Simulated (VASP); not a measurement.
# CuO (P-6m2) in VASP: single point with PBEsol+U

Aim: the single point of CuO with PBEsol+U.

All numbers are computed with VASP 6.6.1; they aren't measurements. Logs are shortened: lines on timing, memory, paths and dates and some standing lists are left out, and cuts for length are marked.

## Step 1: The cell of the first run

The structure is hexagonal, space group P-6m2 (No. 187). The conventional cell has a = 2.836 Å, b = 2.836 Å, c = 2.768 Å, α = 90.00°, β = 90.00°, γ = 120.00°. Within 2.9 Å of Cu (site symmetry -6m2) lie 6 O at 2.14 Å and 8 Cu at 2.77 to 2.84 Å. Within 2.9 Å of O (site symmetry -6m2) lie 6 Cu at 2.14 Å and 8 O at 2.77 to 2.84 Å.

## Step 2: Single point, PBEsol+U

INCAR reads:

```
SYSTEM = CuO
  ALGO = Normal
  EDIFF = 1E-6
  ENCUT = 600
  GGA = PS
  GGA_COMPAT = .FALSE.
  ISIF = 2
  ISMEAR = 0
  LASPH = .TRUE.
  LCHARG = .FALSE.
  LDAU = .TRUE.
  LDAUJ = 0 0
  LDAUL = 2 -1
  LDAUPRINT = 1
  LDAUTYPE = 2
  LDAUU = 3 0
  LMAXMIX = 4
  LREAL = .FALSE.
  LWAVE = .FALSE.
  NBANDS = 16
  NELM = 200
  PREC = Accurate
  SIGMA = 0.05
```

KPOINTS reads:

```
k-points
0
G
  8 8 7
  0 0 0
```

POSCAR reads:

```
CuO
1.0
    2.8363251100      0.0000000000      0.0000000000
   -1.4181625500      2.4563296000      0.0000000000
    0.0000000000      0.0000000000      2.7681127800
Cu O
1 1
Direct
    0.0000000000      0.0000000000      0.0000000000
    0.6666666667      0.3333333333      0.5000000000
```

Potentials or basis: VASP PAW PBE potentials, release 64 (Cu, O).

On the command line:

```bash
$ cat potpaw_PBE.64/Cu/POTCAR potpaw_PBE.64/O/POTCAR > POTCAR
$ mpirun -np 1 vasp_std > vasp.out
```

OUTCAR:

```text
SYSTEM = CuO
   EDIFF = 1E-6
   ENCUT = 600
   GGA = PS
   ISIF = 2
   ISMEAR = 0
   LASPH = .TRUE.
   LREAL = .FALSE.
   NELM = 200
   PREC = Accurate

 ion  position               nearest neighbor table
   1  0.000  0.000  0.000-   2 2.14   2 2.14   2 2.14   2 2.14   2 2.14   2 2.14
   2  0.667  0.333  0.500-   1 2.14   1 2.14   1 2.14   1 2.14   1 2.14   1 2.14

  LATTYP: Found a hexagonal cell.
 ALAT       =     2.8363251100
 C/A-ratio  =     0.9759504544

  Lattice vectors:

 A1 = (   2.8363251100,   0.0000000000,   0.0000000000)
 A2 = (  -1.4181625500,   2.4563296000,   0.0000000000)
 A3 = (   0.0000000000,   0.0000000000,   2.7681127800)

Analysis of symmetry for initial positions (statically):
=====================================================================
 Subroutine PRICEL returns:
 Original cell was already a primitive cell.

 Routine SETGRP: Setting up the symmetry group for a
 hexagonal supercell.

 Subroutine GETGRP returns: Found 12 space group operations
 (whereof 12 operations were pure point group operations)
 out of a pool of 24 trial point group operations.

The static configuration has the point symmetry D_3h.

Analysis of symmetry for dynamics (positions and initial velocities):
=====================================================================
 Subroutine PRICEL returns:
 Original cell was already a primitive cell.

 Routine SETGRP: Setting up the symmetry group for a
 hexagonal supercell.

 Subroutine GETGRP returns: Found 12 space group operations
 (whereof 12 operations were pure point group operations)
 out of a pool of 24 trial point group operations.

The dynamic configuration has the point symmetry D_3h.

 Subroutine INISYM returns: Found 12 space group operations
 (whereof 12 operations are pure point group operations),
 and found     1 'primitive' translations

----------------------------------------------------------------------------------------

                                     Primitive cell

  volume of cell :      19.2853

  direct lattice vectors                    reciprocal lattice vectors
[... 134 lines left out ...]
spin component  1

  0.9561 -0.0000 -0.0000  0.0000 -0.0000
 -0.0000  0.8754 -0.0000  0.0000 -0.0000
 -0.0000 -0.0000  0.9636 -0.0000  0.0000
  0.0000  0.0000 -0.0000  0.8754 -0.0000
 -0.0000 -0.0000  0.0000 -0.0000  0.9561

spin component  2

  0.9561 -0.0000 -0.0000  0.0000 -0.0000
 -0.0000  0.8754 -0.0000  0.0000 -0.0000
 -0.0000 -0.0000  0.9636 -0.0000  0.0000
  0.0000  0.0000 -0.0000  0.8754 -0.0000
 -0.0000 -0.0000  0.0000 -0.0000  0.9561

 occupancies and eigenvectors

  o =  0.8754  v =  0.0000  0.6081  0.0000 -0.7938 -0.0000  0.0000  0.0000  0.0000  0.0000  0.0000      0.0000  0.0000  0.0000  0.0000  0.0000  0.0000  0.0000  0.0000  0.0000  0.0000
  o =  0.8754  v =  0.0000  0.0000  0.0000  0.0000  0.0000  0.0000  0.6081  0.0000 -0.7938 -0.0000      0.0000  0.0000  0.0000  0.0000  0.0000  0.0000  0.0000  0.0000  0.0000  0.0000
  o =  0.8754  v = -0.0000  0.7938  0.0000  0.6081 -0.0000  0.0000  0.0000  0.0000  0.0000  0.0000      0.0000  0.0000  0.0000  0.0000  0.0000  0.0000  0.0000  0.0000  0.0000  0.0000
  o =  0.8754  v =  0.0000  0.0000  0.0000  0.0000  0.0000 -0.0000  0.7938  0.0000  0.6081 -0.0000      0.0000  0.0000  0.0000  0.0000  0.0000  0.0000  0.0000  0.0000  0.0000  0.0000
  o =  0.9561  v =  0.0000  0.0000  0.0000  0.0000  0.0000  0.9763 -0.0000  0.0000 -0.0000 -0.2166      0.0000  0.0000  0.0000  0.0000  0.0000  0.0000  0.0000  0.0000  0.0000  0.0000
  o =  0.9561  v =  0.9763 -0.0000  0.0000 -0.0000 -0.2166  0.0000  0.0000  0.0000  0.0000  0.0000      0.0000  0.0000  0.0000  0.0000  0.0000  0.0000  0.0000  0.0000  0.0000  0.0000
  o =  0.9561  v = -0.2166 -0.0000  0.0000 -0.0000 -0.9763  0.0000  0.0000  0.0000  0.0000  0.0000      0.0000  0.0000  0.0000  0.0000  0.0000  0.0000  0.0000  0.0000  0.0000  0.0000
  o =  0.9561  v =  0.0000  0.0000  0.0000  0.0000  0.0000 -0.2166 -0.0000  0.0000 -0.0000 -0.9763      0.0000  0.0000  0.0000  0.0000  0.0000  0.0000  0.0000  0.0000  0.0000  0.0000
  o =  0.9636  v =  0.0000  0.0000  0.0000  0.0000  0.0000 -0.0000 -0.0000  1.0000 -0.0000  0.0000      0.0000  0.0000  0.0000  0.0000  0.0000  0.0000  0.0000  0.0000  0.0000  0.0000
  o =  0.9636  v = -0.0000 -0.0000  1.0000 -0.0000  0.0000  0.0000  0.0000  0.0000  0.0000  0.0000      0.0000  0.0000  0.0000  0.0000  0.0000  0.0000  0.0000  0.0000  0.0000  0.0000

 number of electron      17.0000005 magnetization

 Free energy of the ion-electron system (eV)
  ---------------------------------------------------
  ext. energy  EPLUGINS =         0.00000000
  ---------------------------------------------------
  free energy    TOTEN  =        -8.97128264 eV

  energy without entropy =       -8.96412153  energy(sigma->0) =       -8.96770209

 E-fermi :   5.1627     XC(G=0): -12.5742

 val. band max:        5.1521592240   @ k =   0.1250  -0.0000   0.2857
 cond. band min:       5.1661713180   @ k =   0.2500  -0.0000   0.2857
 fundamental gap:      0.0140120941
 Fermi energy:         5.1626634794

 k-point     1 :       0.0000    0.0000    0.0000
  band No.  band energies     occupation
      1     -13.7139      2.00000
      2       1.4369      2.00000
      3       1.4369      2.00000
      4       1.5880      2.00000
      5       2.8208      2.00000
      6       3.2550      2.00000
[... 433 lines left out ...]
      3       0.3043      2.00000
      4       1.3833      2.00000
      5       2.4690      2.00000
      6       3.1985      2.00000
[... 8 lines left out ...]
     15      27.9373      0.00000
     16      31.5652      0.00000

 [... further k-points ...]
[... 5 lines left out ...]
  --------------------------------------------------------------------------------------
  -------------------------------------------------------------------------------------
  Total       -0.8252002     -0.8252002     -2.3206115     -0.0000000     -0.0000000     -0.0000000
  in kB      -68.5556866    -68.5556867   -192.7909286     -0.0000001     -0.0000000     -0.0000000
  external PRESSURE =    -109.9674340 kB  Pullay stress =       0.0000000 kB

 VOLUME and BASIS-vectors are now :
 -----------------------------------------------------------------------------
  energy-cutoff  :      600.00
  volume of cell :       19.29
      direct lattice vectors                 reciprocal lattice vectors
     2.836325110  0.000000000  0.000000000     0.352568892  0.203555744  0.000000000
    -1.418162550  2.456329600  0.000000000     0.000000000  0.407111489  0.000000000
     0.000000000  0.000000000  2.768112780     0.000000000  0.000000000  0.361256957

 POSITION                                       TOTAL-FORCE (eV/Angst)
 -----------------------------------------------------------------------------------
      0.00000      0.00000      0.00000        -0.000000      0.000000      0.000000
      1.41816      0.81878      1.38406         0.000000     -0.000000      0.000000
 -----------------------------------------------------------------------------------
    total drift:                               -0.000000      0.000000      0.000000

  FREE ENERGIE OF THE ION-ELECTRON SYSTEM (eV)
  ---------------------------------------------------
  free  energy   TOTEN  =        -8.9712826415 eV

  energy  without entropy=       -8.9641215303  energy(sigma->0) =       -8.96770209
```

OSZICAR:

```text
N       E                     dE             d eps       ncg     rms          rms(c)
DAV:   1     0.944541570059E+02    0.94454E+02   -0.90552E+03  1432   0.185E+03
DAV:   2    -0.569362961103E+01   -0.10015E+03   -0.89950E+02  1352   0.305E+02
DAV:   3    -0.110876572074E+02   -0.53940E+01   -0.50481E+01  1512   0.696E+01
DAV:   4    -0.111447944924E+02   -0.57137E-01   -0.57101E-01  1416   0.697E+00
DAV:   5    -0.111455944544E+02   -0.79996E-03   -0.79995E-03  1664   0.859E-01    0.101E+01
DAV:   6    -0.107324137055E+02    0.41318E+00   -0.81171E+00  1688   0.110E+02    0.961E+00
DAV:   7    -0.898558271923E+01    0.17468E+01   -0.29508E+00  1632   0.790E+01    0.144E+00
DAV:   8    -0.898443452039E+01    0.11482E-02   -0.20574E-01  1456   0.492E+00    0.842E-01
DAV:   9    -0.897152642436E+01    0.12908E-01   -0.83304E-03  2032   0.352E+00    0.191E-01
DAV:  10    -0.897129314641E+01    0.23328E-03   -0.13494E-03  1896   0.710E-01    0.816E-02
DAV:  11    -0.897129000253E+01    0.31439E-05   -0.22600E-04  1752   0.194E-01    0.271E-02
DAV:  12    -0.897128562660E+01    0.43759E-05   -0.36093E-05  1760   0.163E-01    0.150E-02
DAV:  13    -0.897128277328E+01    0.28533E-05   -0.38743E-06  1568   0.815E-02    0.620E-03
DAV:  14    -0.897128264146E+01    0.13182E-06   -0.54931E-07   744   0.231E-02
   1 F= -.89712826E+01 E0= -.89677021E+01  d E =-.716111E-02
```

Run time: 7.4 s. Hardware: 1 thread of Intel Xeon 8481C, shared host; peak memory 0.14 GiB.

What came out:

* Free energy: -8.9713 eV
* Pressure: -11.0 GPa
* Band gap on the k mesh: zero (an odd number of electrons rules out a gap without spin polarisation)

Eigenvalues of the final occupation matrices:
```tsv
site	spin	trace	eigenvalues
site 1 d	1	4.63	0.88 0.88 0.96 0.96 0.96
site 1 d	2	4.63	0.88 0.88 0.96 0.96 0.96
```

Caveat: the stress differs along the axes, from -19 to -7 GPa; the PAW data sets were made with another functional, which shifts forces and pressure a little; an odd number of electrons without spin polarisation forces a metal; a magnetic or distorted state may lie lower; U without spin polarisation on a metal has little footing.
